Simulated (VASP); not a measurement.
# Ca4WF8 in VASP: a series of runs, part 2 of 2

VASP 6.6.1.

### Step 3. Single point, PBE

INCAR

```
SYSTEM = Ca4WF8
  PREC = Accurate
  ENCUT = 520
  EDIFF = 1E-6
  ISMEAR = 0
  SIGMA = 0.02
  LREAL = .FALSE.
  LASPH = .TRUE.
  NELM = 120
  ALGO = Normal
  ISIF = 2
  LWAVE = .FALSE.
  LCHARG = .FALSE.
  GGA = PE
  NBANDS = 67
  GGA_COMPAT = .FALSE.
  NELMDL = -8
```

KPOINTS

```
Automatic mesh
0
G
  1 1 1
  0 0 0
```

POSCAR

```
Ca4WF8
1.0
    5.4066000000      0.0000000000      0.0000000000
    0.0000000000      5.4066000000      0.0000000000
    0.0000000000      0.0000000000     16.0549500000
Ca F W
4 8 1
Direct
    0.0000000000      0.0000000000      0.0622860862
    0.0178883217      0.5051004328      0.2128532322
    0.5096478378      0.0962961935      0.3735616741
    0.5000000000      0.5000000000      0.0622860862
    0.2109566086      0.7383533089      0.3270861635
    0.2274066881      0.2577279621      0.4584861367
    0.2814036548      0.2395152221      0.1580093990
    0.2141121962      0.7128626124      0.1113541929
    0.7418229571      0.7705121518      0.1568596601
    0.8044773055      0.3015960123      0.1128435156
    0.7464103133      0.3413487219      0.4646834777
    0.7832512115      0.7891118263      0.3912314271
    0.0171473754      0.5064291792      0.4055336828
```

Potentials or basis: VASP PAW PBE potentials, release 64 (Ca_sv, F, W_sv).

Launch:

```console
$ cat potpaw_PBE.64/Ca_sv/POTCAR potpaw_PBE.64/F/POTCAR potpaw_PBE.64/W_sv/POTCAR > POTCAR
$ mpirun -np 1 vasp_gam > vasp.out
```

OUTCAR:

```text
SYSTEM = Ca4WF8
   PREC = Accurate
   ENCUT = 520
   EDIFF = 1E-6
   ISMEAR = 0
   LREAL = .FALSE.
   LASPH = .TRUE.
   NELM = 120
   ISIF = 2
   GGA = PE
   NELMDL = -8

 ion  position               nearest neighbor table
   1  0.000  0.000  0.062-   8 2.09  10 2.11   9 2.41   7 2.52
   2  0.018  0.505  0.213-   7 2.21   8 2.25   9 2.26  10 2.26   5 2.46  13 3.09
   3  0.510  0.096  0.374-   6 2.22  12 2.24  11 2.35
   4  0.500  0.500  0.062-   8 2.08  10 2.13   7 2.40   9 2.48
   5  0.211  0.738  0.327-  13 2.06   2 2.46
   6  0.227  0.258  0.458-  13 1.96   3 2.22
   7  0.281  0.240  0.158-   2 2.21   4 2.40   1 2.52
   8  0.214  0.713  0.111-   4 2.08   1 2.09   2 2.25
   9  0.742  0.771  0.157-   2 2.26   1 2.41   4 2.48
  10  0.804  0.302  0.113-   1 2.11   4 2.13   2 2.26
  11  0.746  0.341  0.465-  13 1.96   3 2.35
  12  0.783  0.789  0.391-  13 2.00   3 2.24
  13  0.017  0.506  0.406-   6 1.96  11 1.96  12 2.00   5 2.06   2 3.09

  LATTYP: Found a simple tetragonal cell.
 ALAT       =     5.4066000000
 C/A-ratio  =     2.9695094884

  Lattice vectors:

 A1 = (   5.4066000000,   0.0000000000,   0.0000000000)
 A2 = (   0.0000000000,   5.4066000000,   0.0000000000)
 A3 = (   0.0000000000,   0.0000000000,  16.0549500000)

Analysis of symmetry for initial positions (statically):
=====================================================================
 Subroutine PRICEL returns:
 Original cell was already a primitive cell.

 Routine SETGRP: Setting up the symmetry group for a
 simple tetragonal supercell.

 Subroutine GETGRP returns: Found  1 space group operations
 (whereof  1 operations were pure point group operations)
 out of a pool of 16 trial point group operations.

The static configuration has the point symmetry C_1 .

Analysis of symmetry for dynamics (positions and initial velocities):
=====================================================================
 Subroutine PRICEL returns:
 Original cell was already a primitive cell.

[... 136 lines left out ...]
 non-spin polarized calculation
 Gauss-broadening in eV      SIGMA  =   0.02
  energy-cutoff  :      520.00
  volume of cell :      469.31
 maximum number of plane-waves:      6296
   NGX = 21   NGY = 21   NGZ = 59

 number of electron     109.9999985 magnetization

 Free energy of the ion-electron system (eV)
  ---------------------------------------------------
  ext. energy  EPLUGINS =         0.00000000
  ---------------------------------------------------
  free energy    TOTEN  =       -69.85575781 eV

  energy without entropy =      -69.83932429  energy(sigma->0) =      -69.84754105

 E-fermi :  -0.5803     XC(G=0):  -5.4079

 val. band max:       -0.5915677796   @ k =   0.0000   0.0000   0.0000
 cond. band min:      -0.5690398888   @ k =   0.0000   0.0000   0.0000
 fundamental gap:      0.0225278908
 Fermi energy:        -0.5803038342

 k-point     1 :       0.0000    0.0000    0.0000
  band No.  band energies     occupation
      1     -76.2010      2.00000
      2     -42.9556      2.00000
      3     -41.8940      2.00000
      4     -41.8615      2.00000
      5     -41.4091      2.00000
      6     -41.1414      2.00000
[... 59 lines left out ...]
     66       2.5620      0.00000
     67       2.5959      0.00000

------------------------ aborting loop because EDIFF is reached ----------------------------------------

  FORCE on cell =-STRESS in cart. coord.  units (eV):
  Direction    XX          YY          ZZ          XY          YZ          ZX
  --------------------------------------------------------------------------------------
  -------------------------------------------------------------------------------------
  Total        1.9780207      0.8416029     -0.1546862     -4.9215574     -0.3018701     -1.7708177
  in kB        6.7528013      2.8731638     -0.5280861    -16.8017957     -1.0305598     -6.0454272
  external PRESSURE =       3.0326263 kB  Pullay stress =       0.0000000 kB

 VOLUME and BASIS-vectors are now :
 -----------------------------------------------------------------------------
  energy-cutoff  :      520.00
  volume of cell :      469.31
      direct lattice vectors                 reciprocal lattice vectors
     5.406600000  0.000000000  0.000000000     0.184959124  0.000000000  0.000000000
     0.000000000  5.406600000  0.000000000     0.000000000  0.184959124  0.000000000
     0.000000000  0.000000000 16.054950000     0.000000000  0.000000000  0.062286086

 POSITION                                       TOTAL-FORCE (eV/Angst)
 -----------------------------------------------------------------------------------
      0.00000      0.00000      1.00000        -0.133366      0.097781     -0.056067
      0.09672      2.73088      3.41735        -0.011702      0.058816     -0.013744
      2.75546      0.52063      5.99751         0.000632      0.001456     -0.028682
      2.70330      2.70330      1.00000         0.377613     -0.155166     -0.043782
      1.14056      3.99198      5.25135         0.053701      0.019023     -0.000519
      1.22950      1.39343      7.36097         0.002368     -0.055044      0.008166
      1.52144      1.29496      2.53683         0.081047     -0.057465     -0.023398
      1.15762      3.85416      1.78779        -0.011823      0.030862      0.071012
      4.01074      4.16585      2.51837        -0.001923      0.031967      0.032840
      4.34949      1.63061      1.81170        -0.012599      0.016153     -0.018664
      4.03554      1.84554      7.46047        -0.273924     -0.214577      0.195533
      4.23473      4.26641      6.28120        -0.155217      0.084877     -0.018173
      0.09271      2.73806      6.51082         0.085194      0.141318     -0.104522
 -----------------------------------------------------------------------------------
    total drift:                                0.000708     -0.000800     -0.017779

  FREE ENERGIE OF THE ION-ELECTRON SYSTEM (eV)
  ---------------------------------------------------
  free  energy   TOTEN  =       -69.8557578092 eV

  energy  without entropy=      -69.8393242860  energy(sigma->0) =      -69.84754105
```

Wall time 4.2 min (1 thread of AMD EPYC 7R13, shared host); peak memory 0.39 GiB.

What came out:

| Item | Value |
| --- | --- |
| Free energy | -69.8558 eV |
| Largest force | 0.411 eV/Å |

Forces in eV/Å, atoms in the order of the input:
```
Ca  -0.133  0.098 -0.056
Ca  -0.012  0.059 -0.014
Ca   0.001  0.001 -0.029
Ca   0.378 -0.155 -0.044
F    0.054  0.019 -0.001
F    0.002 -0.055  0.008
F    0.081 -0.057 -0.023
F   -0.012  0.031  0.071
F   -0.002  0.032  0.033
F   -0.013  0.016 -0.019
F   -0.274 -0.215  0.196
F   -0.155  0.085 -0.018
W    0.085  0.141 -0.105
```

Caveat: the k points lie up to 1.16 Å⁻¹ apart, too coarse for converged energies, forces and pressures; there is no dipole correction, which matters where the two faces differ; spin-orbit coupling is left out, which moves the levels of the heavy elements.

### Step 4. Single point, PBE

INCAR

```
SYSTEM = Ca4WF8
PREC = Accurate
ENCUT = 520
EDIFF = 1E-6
ISMEAR = 0
SIGMA = 0.02
LREAL = .FALSE.
LASPH = .TRUE.
NELM = 120
ALGO = Normal
ISIF = 2
LWAVE = .FALSE.
LCHARG = .FALSE.
GGA = PE
NBANDS = 67
GGA_COMPAT = .FALSE.
NELMDL = -8
```

KPOINTS is that of step 3.

POSCAR

```
Ca4WF8
1.0
    5.4066000000      0.0000000000      0.0000000000
    0.0000000000      5.4066000000      0.0000000000
    0.0000000000      0.0000000000     16.0549500000
Ca F W
4 8 1
Direct
    0.0000000000      0.0000000000      0.0622860862
   -0.0054024711      0.5075444827      0.2082925827
    0.4844312507      0.0153423593      0.3553623649
    0.5000000000      0.5000000000      0.0622860862
    0.2713551955      0.7176168017      0.4186321975
    0.2581959087      0.2150327378      0.4627404009
    0.2572742574      0.2445560981      0.1495054796
    0.2312501387      0.7325509562      0.1239065833
    0.7395475900      0.7611441571      0.1411751516
    0.7696151001      0.2706717715      0.1240152103
    0.7467400954      0.2658140051      0.4206478376
    0.8165114860      0.7046485777      0.3337845337
    0.0469274590      0.4451640587      0.4001940212
```

Launch:

```console
$ cat potpaw_PBE.64/Ca_sv/POTCAR potpaw_PBE.64/F/POTCAR potpaw_PBE.64/W_sv/POTCAR > POTCAR
$ mpirun -np 1 vasp_gam > vasp.out
```

Run time: 3.4 min. Hardware: 1 thread of AMD EPYC 7R13, shared host; peak memory 0.41 GiB.

Results (log left out):

* Free energy: -69.7015 eV
* Largest force: 0.402 eV/Å

Forces in eV/Å, atoms in the order of the input:
```
Ca   0.042  0.147  0.019
Ca  -0.035  0.001  0.219
Ca  -0.050 -0.013  0.074
Ca  -0.105 -0.053  0.026
F    0.202  0.226 -0.049
F    0.040 -0.046  0.082
F    0.080 -0.078 -0.041
F    0.013  0.007 -0.133
F   -0.082  0.076  0.021
F   -0.012 -0.018 -0.151
F   -0.330 -0.230 -0.003
F   -0.063  0.041 -0.244
W    0.300 -0.060  0.180
```

Levels at points of the mesh, in eV from the Fermi level:
```tsv
k point	band 51	band 52	band 53	band 54	band 55	band 56	band 57	band 58	band 59	band 60
(0.00, 0.00, 0.00)	-4.81	-4.61	-1.65	-0.04	0.00	0.00	0.47	1.23	2.55	2.57
```

Caveat: the k points lie up to 1.16 Å⁻¹ apart, too coarse for converged energies, forces and pressures; there is no dipole correction, which matters where the two faces differ; spin-orbit coupling is left out, which moves the levels of the heavy elements.

### Step 5. The runs side by side

| cell | largest force (eV/Å) |
| --- | --- |
| as given, atomic positions A | 0.75 |
| as given, atomic positions B | 0.41 |
| as given, atomic positions C | 0.40 |

Alike in all rows: task single point; level PBE; potentials or basis VASP PAW PBE potentials, release 64 (Ca_sv, F, W_sv); no spin polarisation; k mesh 1 × 1 × 1; cutoff (eV) 520; smearing gaussian 0.02 eV.

Caveats: all runs use coarse meshes; there is no dipole correction, which matters where the two faces differ; spin-orbit coupling is left out, which moves the levels of the heavy elements.

Absolute energies hang on the potentials; compare differences alone.
